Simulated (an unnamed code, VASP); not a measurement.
# Two plane-wave programs on Sn

```xyz
2
Lattice="-2.9788 2.9788 1.6203 2.9788 -2.9788 1.6203 2.9788 2.9788 -1.6203" Properties=species:S:1:pos:R:3 pbc="T T T"
Sn    0.0000    2.9788    0.8102
Sn    0.0000    0.0000    0.0000
```

Change from the starting cell: functional pbe, volume scaled by 1.04, PAW files.

Alike in both runs: task electric field gradients; functional PBE; k mesh 12 × 12 × 12; occupations fermi-dirac, width 0.05 eV; no spin polarisation.

|  | VASP | unnamed code |
| --- | --- | --- |
| version | VASP 6.6.1 | unnamed code |
| potentials or method | VASP PAW PBE potentials, release 64 (Sn_d) | PAW with the unnamed code's default frozen-core files, scalar-relativistic |
| plane-wave cutoff (eV) | 520 | 420 |
| valence electrons in the cell | 28 | 28 |

VASP gave:

```
pressure (GPa)                                       : -0.6
size of Vzz on the site where it differs most (V/Å²) : 37.0
```

Task: What did the unnamed code give for the same quantities?

Result: Pressure (GPa): -0.6; size of Vzz on the site where it differs most (V/Å²): 38.4.
